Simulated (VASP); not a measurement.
# W (Im-3m) in VASP: single point with PBE

Aim: the single point of W with PBE.

All numbers are computed with VASP 6.6.1; they aren't measurements. Logs are shortened: lines on timing, memory, paths and dates and some standing lists are left out, and cuts for length are marked.

## 1. The cell of the first run

Symmetry: Im-3m, No. 229, cubic system. The conventional cell has a = 3.184 Å, b = 3.184 Å, c = 3.184 Å, α = 90.00°, β = 90.00°, γ = 90.00°. Within 3.6 Å of W (site symmetry m-3m) lie 14 W at 2.76 to 3.18 Å.

## 2. Single point, PBE

The input, INCAR:

```
SYSTEM = W
  ALGO = Normal
  EDIFF = 1E-6
  ENCUT = 500
  GGA = PE
  GGA_COMPAT = .False.
  ISIF = 2
  ISMEAR = 1
  LASPH = .True.
  LCHARG = .False.
  LREAL = .False.
  LWAVE = .False.
  NBANDS = 13
  NELM = 120
  PREC = Accurate
  SIGMA = 0.1
```

The input, KPOINTS:

```
k-points
0
Gamma
  17 17 17
  0 0 0
```

The input, POSCAR:

```
W
1.0
   -1.5921028058      1.5921028058      1.5921028058
    1.5921028058     -1.5921028058      1.5921028058
    1.5921028058      1.5921028058     -1.5921028058
W
1
Direct
    0.0000000000      0.0000000000      0.0000000000
```

Potentials or basis: VASP PAW PBE potentials, release 64 (W_sv).

Command:

```console
$ cat potpaw_PBE.64/W_sv/POTCAR > POTCAR
$ mpirun -np 1 vasp_std > vasp.out
```

OUTCAR:

```text
SYSTEM = W
   EDIFF = 1E-6
   ENCUT = 500
   GGA = PE
   ISIF = 2
   ISMEAR = 1
   LASPH = .True.
   LREAL = .False.
   NELM = 120
   PREC = Accurate

 ion  position               nearest neighbor table
   1  0.000  0.000  0.000-

  LATTYP: Found a body centered cubic cell.
 ALAT       =     3.1842056116

  Lattice vectors:

 A1 = (  -1.5921028058,   1.5921028058,   1.5921028058)
 A2 = (   1.5921028058,  -1.5921028058,   1.5921028058)
 A3 = (   1.5921028058,   1.5921028058,  -1.5921028058)

Analysis of symmetry for initial positions (statically):
=====================================================================
 Subroutine PRICEL returns:
 Original cell was already a primitive cell.

 Routine SETGRP: Setting up the symmetry group for a
 body centered cubic supercell.

 Subroutine GETGRP returns: Found 48 space group operations
 (whereof 48 operations were pure point group operations)
 out of a pool of 48 trial point group operations.

The static configuration has the point symmetry O_h .

Analysis of symmetry for dynamics (positions and initial velocities):
=====================================================================
 Subroutine PRICEL returns:
 Original cell was already a primitive cell.

 Routine SETGRP: Setting up the symmetry group for a
 body centered cubic supercell.

 Subroutine GETGRP returns: Found 48 space group operations
 (whereof 48 operations were pure point group operations)
 out of a pool of 48 trial point group operations.

The dynamic configuration has the point symmetry O_h .

 Subroutine INISYM returns: Found 48 space group operations
 (whereof 48 operations are pure point group operations),
 and found     1 'primitive' translations

----------------------------------------------------------------------------------------

                                     Primitive cell

  volume of cell :      16.1426

  direct lattice vectors                    reciprocal lattice vectors
    -1.592102806  1.592102806  1.592102806     0.000000000  0.314050072  0.314050072
     1.592102806 -1.592102806  1.592102806     0.314050072  0.000000000  0.314050072
     1.592102806  1.592102806 -1.592102806     0.314050072  0.314050072  0.000000000

  length of vectors
     2.757602951  2.757602951  2.757602951     0.444133870  0.444133870  0.444133870

  position of ions in fractional coordinates (direct lattice)
     0.000000000  0.000000000  0.000000000

  ion indices of the primitive-cell ions
   primitive index   ion index
                 1           1

----------------------------------------------------------------------------------------

 KPOINTS: k-points

Automatic generation of k-mesh.
 Grid dimensions read from file:
 generate k-points for:   17   17   17

 Generating k-lattice:

  Cartesian coordinates                     Fractional coordinates (reciprocal lattice)
     0.000000000  0.018473534  0.018473534     0.058823529  0.000000000  0.000000000
     0.018473534  0.000000000  0.018473534     0.000000000  0.058823529  0.000000000
     0.018473534  0.018473534  0.000000000     0.000000000  0.000000000  0.058823529

  Length of vectors
     0.026125522  0.026125522  0.026125522

  Shift w.r.t. Gamma in fractional coordinates (k-lattice)
     0.000000000  0.000000000  0.000000000

 Subroutine IBZKPT returns following result:
 ===========================================

 Found    165 irreducible k-points:

 Following reciprocal coordinates:
            Coordinates               Weight
  0.000000  0.000000  0.000000      1.000000
  0.058824  0.000000  0.000000     12.000000
  0.117647  0.000000  0.000000     12.000000
  0.176471  0.000000  0.000000     12.000000
  0.235294  0.000000  0.000000     12.000000
  0.294118  0.000000  0.000000     12.000000
[... 16 lines left out ...]
  0.411765  0.117647  0.000000     48.000000
  0.176471  0.176471  0.000000     24.000000
 [... further k-points ...]
   k-points           NKPTS =    165   k-points in BZ     NKDIM =    165   number of bands    NBANDS=     13
   number of dos      NEDOS =    301   number of ions     NIONS =      1
   total plane-waves  NPLWV =   8000
   dimension x,y,z NGX =    20 NGY =   20 NGZ =   20
   dimension x,y,z NGXF=    40 NGYF=   40 NGZF=   40
   ions per type =               1
   NGX,Y,Z   is equivalent  to a cutoff of  12.06, 12.06, 12.06 a.u.
   NGXF,Y,Z  is equivalent  to a cutoff of  24.11, 24.11, 24.11 a.u.
 SYSTEM =  W
   PREC   = accura    normal or accurate (medium, high low for compatibility)
   ISTART =      0    job   : 0-new  1-cont  2-samecut
   ICHARG =      2    charge: 1-file 2-atom 10-const
   ISPIN  =      1    spin polarized calculation?
   LNONCOLLINEAR =      F non collinear calculations
   LSORBIT =      F    spin-orbit coupling
   LASPH  =      T    aspherical Exc in radial PAW
   ENCUT  =  500.0 eV  36.75 Ry    6.06 a.u.   5.03  5.03  5.03*2*pi/ulx,y,z
   NELM   =    120;   NELMIN=  2; NELMDL= -5     # of ELM steps
   EDIFF  = 0.1E-05   stopping-criterion for ELM
   LREAL  =      F    real-space projection
   EDIFFG = 0.1E-04   stopping-criterion for IOM
   NSW    =      0    number of steps for IOM
   IBRION =     -1    ionic relax: 0-MD 1-quasi-New 2-CG
   NFREE  =      0    steps in history (QN), initial steepest desc. (CG)
   ISIF   =      2    stress and relaxation
   ISYM   =      2    0-nonsym 1-usesym 2-fastsym
   POTIM  = 0.5000    time-step for ionic-motion
   TEBEG  =    0.0;   TEEND  =   0.0 temperature during run
   PSTRESS=    0.0 pullay stress
   NELECT =      14.0000    total number of electrons
   NUPDOWN=      -1.0000    fix difference up-down
   EMIN   =  10.00;   EMAX   =-10.00  energy-range for DOS
   EFERMI =   0.00;   METHOD = LEGACY
   ISMEAR =     1;   SIGMA  =   0.10  broadening in eV -4-tet -1-fermi 0-gaus
   EFERMI_NEDOS =   21; number of points for ismear=-14 and -15
   IALGO  =     38    algorithm
   IMIX   =      4    mixing-type and parameters
     AMIX     =   0.40;   BMIX     =  1.00
     AMIX_MAG =   1.60;   BMIX_MAG =  1.00
  volume/ion in A,a.u.               =      16.14       108.94
  Fermi-wavevector in a.u.,A,eV,Ry     =   1.561204  2.950248 33.162281  2.437359
  Thomas-Fermi vector in A             =   2.664304
   LORBIT       =      0    0 simple, 1 ext, 2 COOP (PROOUT), +10 PAW based schemes
   GGA     = PE    functional components
   LHFCALC =     F    Hartree Fock is set to
   AEXX    =    0.0000 exact exchange contribution
   IVDW    =     0    specifies the selected vdW correction
   LEPSILON=     F    determine dielectric tensor
   LRPA    =     F    only Hartree local field effects (RPA)
 non-spin polarized calculation
 Methfessel and Paxton  Order N= 1 SIGMA  =   0.10
  energy-cutoff  :      500.00
  volume of cell :       16.14
 maximum number of plane-waves:       422
   NGX =  9   NGY =  9   NGZ =  9

 number of electron      14.0000000 magnetization

 Free energy of the ion-electron system (eV)
  ---------------------------------------------------
  ext. energy  EPLUGINS =         0.00000000
  ---------------------------------------------------
  free energy    TOTEN  =       -12.95388656 eV

  energy without entropy =      -12.95403317  energy(sigma->0) =      -12.95393543

 E-fermi :  11.2086     XC(G=0): -13.5391

 val. band max:       11.1949831284   @ k =  -0.1765   0.1765   0.1176
 cond. band min:      11.2371040078   @ k =  -0.4706   0.4706   0.2353
 fundamental gap:      0.0421208794
 Fermi energy:        11.2085506212

 k-point     1 :       0.0000    0.0000    0.0000
  band No.  band energies     occupation
      1     -63.0315      2.00000
      2     -26.6191      2.00000
      3     -26.6191      2.00000
      4     -26.6191      2.00000
      5       1.6460      2.00000
      6       9.9800      2.00000
      7       9.9800      2.00000
      8       9.9800      2.00000
      9      13.3981      0.00000
     10      13.3981      0.00000
     11      25.6583      0.00000
     12      25.6583      0.00000
     13      25.6583      0.00000

 k-point     2 :       0.0588    0.0000    0.0000
  band No.  band energies     occupation
      1     -63.0275      2.00000
      2     -26.6633      2.00000
      3     -26.6330      2.00000
      4     -26.6194      2.00000
      5       1.8102      2.00000
      6       9.8803      2.00000
      7       9.9575      2.00000
      8      10.1378      2.00000
      9      13.2390      0.00000
     10      13.3991      0.00000
     11      25.7980      0.00000
     12      25.9379      0.00000
     13      26.0571      0.00000

 k-point     3 :       0.1176    0.0000    0.0000
  band No.  band energies     occupation
      1     -63.0156      2.00000
      2     -26.7885      2.00000
      3     -26.6724      2.00000
      4     -26.6199      2.00000
      5       2.2828      2.00000
      6       9.6073      2.00000
      7       9.8578      2.00000
      8      10.6059      2.00000
      9      12.9113     -0.00000
     10      13.4111      0.00000
     11      26.1367      0.00000
     12      26.7485      0.00000
     13      27.0503      0.00000
[... 305 lines left out ...]
 k-point    23 :       0.4118    0.1176    0.0000
  band No.  band energies     occupation
      1     -62.9050      2.00000
      2     -27.7716      2.00000
      3     -27.0634      2.00000
      4     -26.6845      2.00000
      5       5.4871      2.00000
      6       7.8219      2.00000
      7      10.7190      2.00000
      8      13.1317     -0.00000
      9      14.5656      0.00000
     10      17.8229      0.00000
     11      21.4410      0.00000
     12      23.5633      0.00000
     13      27.4007      0.00000

 k-point    24 :       0.1765    0.1765    0.0000
  band No.  band energies     occupation
      1     -62.9480      2.00000
      2     -27.4008      2.00000
      3     -26.8803      2.00000
      4     -26.6999      2.00000
      5       5.0242      2.00000
      6       8.5059      2.00000
      7       8.7515      2.00000
      8      12.4144     -0.00000
      9      14.0511      0.00000
     10      14.3149      0.00000
     11      25.4148      0.00000
     12      27.3741      0.00000
     13      29.7785      0.00000

 [... further k-points ...]

------------------------ aborting loop because EDIFF is reached ----------------------------------------

  FORCE on cell =-STRESS in cart. coord.  units (eV):
  Direction    XX          YY          ZZ          XY          YZ          ZX
  --------------------------------------------------------------------------------------
  -------------------------------------------------------------------------------------
  Total        0.0459632      0.0459632      0.0459632     -0.0000000     -0.0000000      0.0000000
  in kB        4.5619226      4.5619226      4.5619226     -0.0000000     -0.0000000      0.0000000
  external PRESSURE =       4.5619226 kB  Pullay stress =       0.0000000 kB

 VOLUME and BASIS-vectors are now :
 -----------------------------------------------------------------------------
  energy-cutoff  :      500.00
  volume of cell :       16.14
      direct lattice vectors                 reciprocal lattice vectors
    -1.592102806  1.592102806  1.592102806     0.000000000  0.314050072  0.314050072
     1.592102806 -1.592102806  1.592102806     0.314050072  0.000000000  0.314050072
     1.592102806  1.592102806 -1.592102806     0.314050072  0.314050072  0.000000000

 POSITION                                       TOTAL-FORCE (eV/Angst)
 -----------------------------------------------------------------------------------
      0.00000      0.00000      0.00000        -0.000000     -0.000000      0.000000
 -----------------------------------------------------------------------------------
    total drift:                                0.000000     -0.000000      0.000000

  FREE ENERGIE OF THE ION-ELECTRON SYSTEM (eV)
  ---------------------------------------------------
  free  energy   TOTEN  =       -12.9538865562 eV

  energy  without entropy=      -12.9540331744  energy(sigma->0) =      -12.95393543
```

Wall time 18 s (1 thread of Intel Xeon 8481C, shared host); peak memory 0.15 GiB.

Results:

* Free energy: -12.9539 eV
* Pressure: 0.5 GPa
* Band gap on the k mesh: zero (bands 7 and 8 overlap by 5.83 eV)

Caveat: spin-orbit coupling is left out, which moves the levels of the heavy elements.

The gap in the log of VASP goes by the Fermi energy; the results here count the filled bands.